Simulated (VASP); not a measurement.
# AlN2 (I4/mcm) in VASP: further runs

Runs on AlN2. Level: PBE. Tasks: single point, relaxation of cell and atoms.

Program: VASP 6.6.1. These are calculated values, not measurements. Logs are shortened: lines on timing, memory, paths and dates and some standing lists are left out, and cuts for length are marked.

## 1. The cell of the first run

Symmetry: I4/mcm, No. 140, tetragonal system. Conventional cell: a = 4.294 Å, b = 4.294 Å, c = 5.280 Å, α = 90.00°, β = 90.00°, γ = 90.00°. Within 3.1 Å of Al (site symmetry 422) lie 16 N at 2.19 to 2.97 Å and 6 Al at 2.64 to 3.04 Å. N (site symmetry m2m) has 1 N at 1.32 Å within 1.8 Å.

## 2. Single point, PBE

File INCAR:

```
ALGO = Normal
EDIFF = 1E-7
ENCUT = 520
GGA = PE
ISIF = 2
ISMEAR = 0
LASPH = True
LCHARG = False
LREAL = False
LWAVE = False
NBANDS = 22
NELM = 80
PREC = Accurate
SIGMA = 0.1
```

File KPOINTS:

```
k-points
0
Gamma
  12 12 12
```

File POSCAR:

```
AlN2
1.0
   -2.1469192650      2.1469192650      2.6399848656
    2.1469192650     -2.1469192650      2.6399848656
    2.1469192650      2.1469192650     -2.6399848656
Al N
2 4
Direct
    0.2500000000      0.2500000000      0.0000000000
    0.7500000000      0.7500000000      0.0000000000
    0.6090118188      0.1090118188      0.7180236377
    0.1090118188      0.3909881812      0.5000000000
    0.3909881812      0.8909881812      0.2819763623
    0.8909881812      0.6090118188      0.5000000000
```

Potentials or basis: VASP PAW PBE potentials, release 64 (Al, N).

On the command line:

```console
cat potpaw_PBE.64/Al/POTCAR potpaw_PBE.64/N/POTCAR > POTCAR
mpirun -np 1 vasp_std > vasp.out
```

OUTCAR:

```text
EDIFF = 1E-7
   ENCUT = 520
   GGA = PE
   ISIF = 2
   ISMEAR = 0
   LASPH = True
   LREAL = False
   NELM = 80
   PREC = Accurate

 ion  position               nearest neighbor table
   1  0.250  0.250  0.000-   3 2.19   5 2.19   4 2.19   6 2.19   4 2.19   6 2.19   5 2.19   3 2.19
                             2 2.64   2 2.64   2 3.04   2 3.04   2 3.04   2 3.04
   2  0.750  0.750  0.000-   3 2.19   5 2.19   4 2.19   6 2.19   6 2.19   4 2.19   3 2.19   5 2.19
                             1 2.64   1 2.64   1 3.04   1 3.04   1 3.04   1 3.04
   3  0.609  0.109  0.718-   5 1.32   2 2.19   1 2.19   2 2.19   1 2.19
   4  0.109  0.391  0.500-   6 1.32   1 2.19   2 2.19   1 2.19   2 2.19
   5  0.391  0.891  0.282-   3 1.32   2 2.19   1 2.19   1 2.19   2 2.19
   6  0.891  0.609  0.500-   4 1.32   2 2.19   1 2.19   2 2.19   1 2.19

  LATTYP: Found a body centered tetragonal cell.
 ALAT       =     4.2938385300
 C/A-ratio  =     1.2296619201

  Lattice vectors:

 A1 = (  -2.1469192650,   2.1469192650,   2.6399848656)
 A2 = (   2.1469192650,  -2.1469192650,   2.6399848656)
 A3 = (   2.1469192650,   2.1469192650,  -2.6399848656)

Analysis of symmetry for initial positions (statically):
=====================================================================
 Subroutine PRICEL returns:
 Original cell was already a primitive cell.

 Routine SETGRP: Setting up the symmetry group for a
 body centered tetragonal supercell.

 Subroutine GETGRP returns: Found 16 space group operations
 (whereof  8 operations were pure point group operations)
 out of a pool of 16 trial point group operations.

The static configuration has the point symmetry C_4h.
 The point group associated with its full space group is D_4h.

Analysis of symmetry for dynamics (positions and initial velocities):
=====================================================================
 Subroutine PRICEL returns:
 Original cell was already a primitive cell.

 Routine SETGRP: Setting up the symmetry group for a
 body centered tetragonal supercell.

 Subroutine GETGRP returns: Found 16 space group operations
 (whereof  8 operations were pure point group operations)
 out of a pool of 16 trial point group operations.

The dynamic configuration has the point symmetry C_4h.
 The point group associated with its full space group is D_4h.

 Subroutine INISYM returns: Found 16 space group operations
 (whereof  8 operations are pure point group operations),
 and found     1 'primitive' translations

----------------------------------------------------------------------------------------

                                     Primitive cell

  volume of cell :      48.6735

  direct lattice vectors                    reciprocal lattice vectors
    -2.146919265  2.146919265  2.639984866     0.000000000  0.232891850  0.189395025
     2.146919265 -2.146919265  2.639984866     0.232891850  0.000000000  0.189395025
     2.146919265  2.146919265 -2.639984866     0.232891850  0.232891850  0.000000000

  length of vectors
     4.023436933  4.023436933  4.023436933     0.300181761  0.300181761  0.329358813

  position of ions in fractional coordinates (direct lattice)
     0.250000000  0.250000000  0.000000000
     0.750000000  0.750000000  0.000000000
     0.609011819  0.109011819  0.718023638
     0.109011819  0.390988181  0.500000000
     0.390988181  0.890988181  0.281976362
     0.890988181  0.609011819  0.500000000

  ion indices of the primitive-cell ions
   primitive index   ion index
                 1           1
                 2           2
                 3           3
                 4           4
                 5           5
                 6           6

----------------------------------------------------------------------------------------

 KPOINTS: k-points

Automatic generation of k-mesh.
 Grid dimensions read from file:
 generate k-points for:   12   12   12

 Generating k-lattice:

  Cartesian coordinates                     Fractional coordinates (reciprocal lattice)
     0.000000000  0.019407654  0.015782919     0.083333333  0.000000000  0.000000000
     0.019407654  0.000000000  0.015782919     0.000000000  0.083333333  0.000000000
     0.019407654  0.019407654  0.000000000     0.000000000  0.000000000  0.083333333

  Length of vectors
     0.025015147  0.025015147  0.027446568

  Shift w.r.t. Gamma in fractional coordinates (k-lattice)
     0.000000000  0.000000000  0.000000000

 Subroutine IBZKPT returns following result:
 ===========================================

 Found    163 irreducible k-points:

 Following reciprocal coordinates:
            Coordinates               Weight
  0.000000  0.000000  0.000000      1.000000
  0.083333  0.000000  0.000000      8.000000
  0.166667 -0.000000  0.000000      8.000000
  0.250000  0.000000  0.000000      8.000000
  0.333333  0.000000 -0.000000      8.000000
  0.416667  0.000000  0.000000      8.000000
[... 16 lines left out ...]
  0.500000  0.166667  0.000000     16.000000
 -0.416667  0.166667  0.000000     16.000000
 [... further k-points ...]
   k-points           NKPTS =    163   k-points in BZ     NKDIM =    163   number of bands    NBANDS=     22
   number of dos      NEDOS =    301   number of ions     NIONS =      6
   total plane-waves  NPLWV =  27000
   dimension x,y,z NGX =    30 NGY =   30 NGZ =   30
   dimension x,y,z NGXF=    60 NGYF=   60 NGZF=   60
   ions per type =               2   4
   NGX,Y,Z   is equivalent  to a cutoff of  12.40, 12.40, 12.40 a.u.
   NGXF,Y,Z  is equivalent  to a cutoff of  24.79, 24.79, 24.79 a.u.
 SYSTEM =  unknown system
   PREC   = accura    normal or accurate (medium, high low for compatibility)
   ISTART =      0    job   : 0-new  1-cont  2-samecut
   ICHARG =      2    charge: 1-file 2-atom 10-const
   ISPIN  =      1    spin polarized calculation?
   LNONCOLLINEAR =      F non collinear calculations
   LSORBIT =      F    spin-orbit coupling
   LASPH  =      T    aspherical Exc in radial PAW
   ENCUT  =  520.0 eV  38.22 Ry    6.18 a.u.   7.48  7.48  7.48*2*pi/ulx,y,z
   NELM   =     80;   NELMIN=  2; NELMDL= -5     # of ELM steps
   EDIFF  = 0.1E-06   stopping-criterion for ELM
   LREAL  =      F    real-space projection
   EDIFFG = 0.1E-05   stopping-criterion for IOM
   NSW    =      0    number of steps for IOM
   IBRION =     -1    ionic relax: 0-MD 1-quasi-New 2-CG
   NFREE  =      0    steps in history (QN), initial steepest desc. (CG)
   ISIF   =      2    stress and relaxation
   ISYM   =      2    0-nonsym 1-usesym 2-fastsym
   POTIM  = 0.5000    time-step for ionic-motion
   TEBEG  =    0.0;   TEEND  =   0.0 temperature during run
   PSTRESS=    0.0 pullay stress
   NELECT =      26.0000    total number of electrons
   NUPDOWN=      -1.0000    fix difference up-down
   EMIN   =  10.00;   EMAX   =-10.00  energy-range for DOS
   EFERMI =   0.00;   METHOD = LEGACY
   ISMEAR =     0;   SIGMA  =   0.10  broadening in eV -4-tet -1-fermi 0-gaus
   EFERMI_NEDOS =   21; number of points for ismear=-14 and -15
   IALGO  =     38    algorithm
   IMIX   =      4    mixing-type and parameters
     AMIX     =   0.40;   BMIX     =  1.00
     AMIX_MAG =   1.60;   BMIX_MAG =  1.00
  volume/ion in A,a.u.               =       8.11        54.74
  Fermi-wavevector in a.u.,A,eV,Ry     =   1.328317  2.510155 24.006466  1.764425
  Thomas-Fermi vector in A             =   2.457563
   LORBIT       =      0    0 simple, 1 ext, 2 COOP (PROOUT), +10 PAW based schemes
   GGA     = PE    functional components
   LHFCALC =     F    Hartree Fock is set to
   AEXX    =    0.0000 exact exchange contribution
   IVDW    =     0    specifies the selected vdW correction
   LEPSILON=     F    determine dielectric tensor
   LRPA    =     F    only Hartree local field effects (RPA)
 non-spin polarized calculation
 Gauss-broadening in eV      SIGMA  =   0.10
  energy-cutoff  :      520.00
  volume of cell :       48.67
 maximum number of plane-waves:      1332
 NGX is ok and might be reduce to    30

 number of electron      26.0000009 magnetization

 Free energy of the ion-electron system (eV)
  ---------------------------------------------------
  ext. energy  EPLUGINS =         0.00000000
  ---------------------------------------------------
  free energy    TOTEN  =       -40.68269990 eV

  energy without entropy =      -40.67251192  energy(sigma->0) =      -40.67760591

 E-fermi :   9.2123     XC(G=0): -12.2090

 val. band max:        9.2055576986   @ k =   0.4167   0.4167   0.0833
 cond. band min:       9.2141010763   @ k =  -0.3333   0.4167   0.3333
 fundamental gap:      0.0085433776
 Fermi energy:         9.2123128523

 k-point     1 :       0.0000    0.0000    0.0000
  band No.  band energies     occupation
      1     -12.1349      2.00000
      2      -9.4662      2.00000
      3      -1.6401      2.00000
      4      -1.6401      2.00000
      5       0.5249      2.00000
      6       2.7305      2.00000
[... 14 lines left out ...]
     21      20.0000      0.00000
     22      20.2779      0.00000

 k-point     2 :       0.0833    0.0000    0.0000
  band No.  band energies     occupation
      1     -12.0888      2.00000
      2      -9.5080      2.00000
      3      -1.6893      2.00000
      4      -1.6851      2.00000
      5       0.4347      2.00000
      6       2.6783      2.00000
[... 14 lines left out ...]
     21      20.0124      0.00000
     22      20.4201      0.00000

 k-point     3 :       0.1667   -0.0000    0.0000
  band No.  band energies     occupation
      1     -11.9531      2.00000
      2      -9.6314      2.00000
      3      -1.8229      2.00000
      4      -1.8091      2.00000
      5       0.2475      2.00000
      6       2.0747      2.00000
[... 14 lines left out ...]
     21      19.9784      0.00000
     22      20.6311      0.00000
[... 476 lines left out ...]
 k-point    23 :       0.5000    0.1667    0.0000
  band No.  band energies     occupation
      1     -10.9851      2.00000
      2     -10.4655      2.00000
      3      -3.1067      2.00000
      4      -2.4482      2.00000
      5       0.7152      2.00000
      6       1.0416      2.00000
[... 14 lines left out ...]
     21      19.3760      0.00000
     22      20.0518      0.00000

 k-point    24 :      -0.4167    0.1667    0.0000
  band No.  band energies     occupation
      1     -11.2892      2.00000
      2     -10.1770      2.00000
      3      -2.9683      2.00000
      4      -2.3653      2.00000
      5       0.8324      2.00000
      6       1.1096      2.00000
[... 14 lines left out ...]
     21      19.4903      0.00000
     22      19.8709      0.00000

 [... further k-points ...]

------------------------ aborting loop because EDIFF is reached ----------------------------------------

  FORCE on cell =-STRESS in cart. coord.  units (eV):
  Direction    XX          YY          ZZ          XY          YZ          ZX
  --------------------------------------------------------------------------------------
  -------------------------------------------------------------------------------------
  Total        0.0700751      0.0700751     -0.1229578      0.0000000     -0.0000000      0.0000000
  in kB        2.3066494      2.3066494     -4.0473774      0.0000000     -0.0000000      0.0000000
  external PRESSURE =       0.1886404 kB  Pullay stress =       0.0000000 kB

 VOLUME and BASIS-vectors are now :
 -----------------------------------------------------------------------------
  energy-cutoff  :      520.00
  volume of cell :       48.67
      direct lattice vectors                 reciprocal lattice vectors
    -2.146919265  2.146919265  2.639984866     0.000000000  0.232891850  0.189395025
     2.146919265 -2.146919265  2.639984866     0.232891850  0.000000000  0.189395025
     2.146919265  2.146919265 -2.639984866     0.232891850  0.232891850  0.000000000

 POSITION                                       TOTAL-FORCE (eV/Angst)
 -----------------------------------------------------------------------------------
      0.00000      0.00000      1.31999        -0.000000     -0.000000     -0.000000
      0.00000      0.00000      3.95998        -0.000000     -0.000000     -0.000000
      0.46808      2.61500     -0.00000         0.076448      0.076448     -0.000000
      1.67884      0.46808      0.00000        -0.076448      0.076448     -0.000000
      1.67884     -0.46808      2.63998        -0.076448     -0.076448      0.000000
      0.46808      1.67884      2.63998         0.076448     -0.076448     -0.000000
 -----------------------------------------------------------------------------------
    total drift:                               -0.000000     -0.000000      0.000000

  FREE ENERGIE OF THE ION-ELECTRON SYSTEM (eV)
  ---------------------------------------------------
  free  energy   TOTEN  =       -40.6826999007 eV

  energy  without entropy=      -40.6725119227  energy(sigma->0) =      -40.67760591
```

Run time: 3.5 min. Hardware: 1 thread of Intel Xeon Platinum 8488C (Sapphire Rapids), shared host; peak memory 0.26 GiB.

What came out:

- Free energy: -40.6827 eV
- Pressure: 0.0 GPa
- Largest force: 0.108 eV/Å
- Band gap on the k mesh: zero (bands 13 and 14 overlap by 1.56 eV)

Forces on the atoms (eV/Å):
```
Al   0.000  0.000  0.000
Al   0.000  0.000  0.000
N    0.076  0.076  0.000
N   -0.076  0.076  0.000
N   -0.076 -0.076  0.000
N    0.076 -0.076  0.000
```

Stress tensor (GPa, compression positive):
```
 0.23  0.00  0.00
 0.00  0.23  0.00
 0.00  0.00 -0.40
```

Levels at points of the mesh, in eV from the Fermi level:
| k point | band 11 | band 12 | band 13 | band 14 | band 15 | band 16 |
| --- | --- | --- | --- | --- | --- | --- |
| (0.00, 0.00, 0.00) | -3.98 | -2.69 | -2.69 | 2.27 | 3.66 | 4.90 |
| (0.50, 0.00, 0.00) | -1.25 | -1.25 | -0.56 | -0.56 | 5.31 | 5.31 |
| (0.50, 0.50, 0.00) | -3.36 | -0.95 | 0.07 | 0.79 | 4.82 | 7.20 |
| (0.50, 0.50, 0.50) | -2.90 | 0.65 | 0.65 | 2.92 | 6.10 | 8.30 |

## 3. Relaxation of cell and atoms, PBE

File INCAR:

```
  PREC = Accurate
  ENCUT = 600
  EDIFF = 1E-6
  ISMEAR = 0
  SIGMA = 0.1
  LREAL = False
  LASPH = True
  NELM = 80
  ALGO = Normal
  ISIF = 3
  LWAVE = False
  LCHARG = False
  GGA = PE
  IBRION = 2
  NSW = 100
  EDIFFG = -0.01
```

File KPOINTS:

```
Automatic mesh
0
Gamma
  12 12 12
```

File POSCAR:

```
AlN2
1.0
   -2.1430335022      2.1430335022      2.6453752610
    2.1430335022     -2.1430335022      2.6453752610
    2.1430335022      2.1430335022     -2.6453752610
Al N
2 4
Direct
    0.2500000000      0.2500000000      0.0000000000
    0.7500000000      0.7500000000      0.0000000000
    0.6092563659      0.1092563659      0.7185127319
    0.1092563659      0.3907436341      0.5000000000
    0.3907436341      0.8907436341      0.2814872681
    0.8907436341      0.6092563659      0.5000000000
```

Potentials or basis: VASP PAW PBE potentials, release 64 (Al, N).

On the command line:

```console
cat potpaw_PBE.64/Al/POTCAR potpaw_PBE.64/N/POTCAR > POTCAR
mpirun -np 1 vasp_std > vasp.out
```

OUTCAR:

```text
PREC = Accurate
   ENCUT = 600
   EDIFF = 1E-6
   ISMEAR = 0
   LREAL = False
   LASPH = True
   NELM = 80
   ISIF = 3
   GGA = PE
   IBRION = 2
   NSW = 100
   EDIFFG = -0.01

 ion  position               nearest neighbor table
   1  0.250  0.250  0.000-   3 2.18   5 2.18   4 2.18   6 2.18   4 2.18   6 2.18   5 2.18   3 2.18
                             2 2.65   2 2.65   2 3.03   2 3.03   2 3.03   2 3.03
   2  0.750  0.750  0.000-   3 2.18   5 2.18   4 2.18   6 2.18   6 2.18   4 2.18   3 2.18   5 2.18
                             1 2.65   1 2.65   1 3.03   1 3.03   1 3.03   1 3.03
   3  0.609  0.109  0.719-   5 1.32   2 2.18   1 2.18   2 2.18   1 2.18
   4  0.109  0.391  0.500-   6 1.32   1 2.18   2 2.18   1 2.18   2 2.18
   5  0.391  0.891  0.281-   3 1.32   2 2.18   1 2.18   1 2.18   2 2.18
   6  0.891  0.609  0.500-   4 1.32   2 2.18   1 2.18   2 2.18   1 2.18

  LATTYP: Found a body centered tetragonal cell.
 ALAT       =     4.2860670044
[... 364 lines left out ...]

 val. band max:        9.2187720885   @ k =  -0.2500   0.5000   0.2500
 cond. band min:       9.2310032226   @ k =  -0.2500   0.5000   0.0833
 fundamental gap:      0.0122311341
 Fermi energy:         9.2244057825

 k-point     1 :       0.0000    0.0000    0.0000
  band No.  band energies     occupation
      1     -12.0965      2.00000
      2      -9.3947      2.00000
      3      -1.6322      2.00000
      4      -1.6322      2.00000
      5       0.5723      2.00000
      6       2.7679      2.00000
[... 457 lines left out ...]
      4      -2.3581      2.00000
      5       0.8576      2.00000
      6       1.1342      2.00000
[... 9 lines left out ...]
     16      15.4796      0.00000
     17      17.1507      0.00000

 [... further k-points ...]

------------------------ aborting loop because EDIFF is reached ----------------------------------------

  FORCE on cell =-STRESS in cart. coord.  units (eV):
  Direction    XX          YY          ZZ          XY          YZ          ZX
  --------------------------------------------------------------------------------------
  -------------------------------------------------------------------------------------
  Total       -0.0160558     -0.0160558     -0.0089310      0.0000000     -0.0000000      0.0000000
  in kB       -0.5296982     -0.5296982     -0.2946422      0.0000000     -0.0000000      0.0000000
  external PRESSURE =      -0.4513462 kB  Pullay stress =       0.0000000 kB
[... 21 lines left out ...]
  FREE ENERGIE OF THE ION-ELECTRON SYSTEM (eV)
  ---------------------------------------------------
  free  energy   TOTEN  =       -40.6913907233 eV

  energy  without entropy=      -40.6812133519  energy(sigma->0) =      -40.68630204

 reached required accuracy - stopping structural energy minimisation
```

CONTCAR:

```text
AlN2
   1.00000000000000
    -2.1457797580807747    2.1457797580807747    2.6368359855135939
     2.1457797580807747   -2.1457797580807747    2.6368359855135939
     2.1457797580807747    2.1457797580807747   -2.6368359855135939
  Al              N
     2     4
Direct
     0.2500000000000000    0.2500000000000000    0.0000000000000000
     0.7500000000000000    0.7500000000000000    0.0000000000000000
     0.6093114531174402    0.1093114531174403    0.7186229063348754
     0.1093114531174403    0.3906885468825597    0.5000000000000000
     0.3906885468825597    0.8906885468825598    0.2813770936651248
     0.8906885468825598    0.6093114531174402    0.5000000000000000

  0.00000000E+00  0.00000000E+00  0.00000000E+00
  0.00000000E+00  0.00000000E+00  0.00000000E+00
  0.00000000E+00  0.00000000E+00  0.00000000E+00
  0.00000000E+00  0.00000000E+00  0.00000000E+00
  0.00000000E+00  0.00000000E+00  0.00000000E+00
  0.00000000E+00  0.00000000E+00  0.00000000E+00
```

Run time: 5.1 min. Hardware: 1 thread of Intel Xeon Platinum 8488C (Sapphire Rapids), shared host; peak memory 0.27 GiB.

What came out:

* Free energy: -40.6914 eV
* Relaxed volume: 8.09 Å³/atom
* Relaxed cell: a = 4.020 Å, b = 4.020 Å, c = 4.020 Å, α = 115.48°, β = 115.48°, γ = 98.02°
* Space group after relaxing (to 0.1 Å): I4/mcm (No. 140)
* Energy gained by relaxing: 0.2 meV/atom
* Ionic steps: 5
* Pressure after relaxing: 0.0 GPa
* Band gap on the k mesh: zero (bands 13 and 14 overlap by 1.55 eV)

Step by step:
| step | energy change (eV) | largest force (eV/Å) | pressure (GPa) | volume (Å³) |
| --- | --- | --- | --- | --- |
| 1 | 0.0000 | 0.0729 | 0.17 | 48.60 |
| 2 | 0.0014 | 0.2855 | -1.24 | 48.66 |
| 3 | -0.0009 | 0.0680 | -0.38 | 48.62 |
| 4 | -0.0010 | 0.0603 | 0.24 | 48.52 |
| 5 | -0.0013 | 0.0006 | -0.05 | 48.56 |

Final structure:
```
Al N
1.0
    -2.14578    2.14578    2.63684
     2.14578   -2.14578    2.63684
     2.14578    2.14578   -2.63684
Al N
2 4
Direct
  0.25000 0.25000 0.00000
  0.75000 0.75000 0.00000
  0.60931 0.10931 0.71862
  0.10931 0.39069 0.50000
  0.39069 0.89069 0.28138
  0.89069 0.60931 0.50000
```
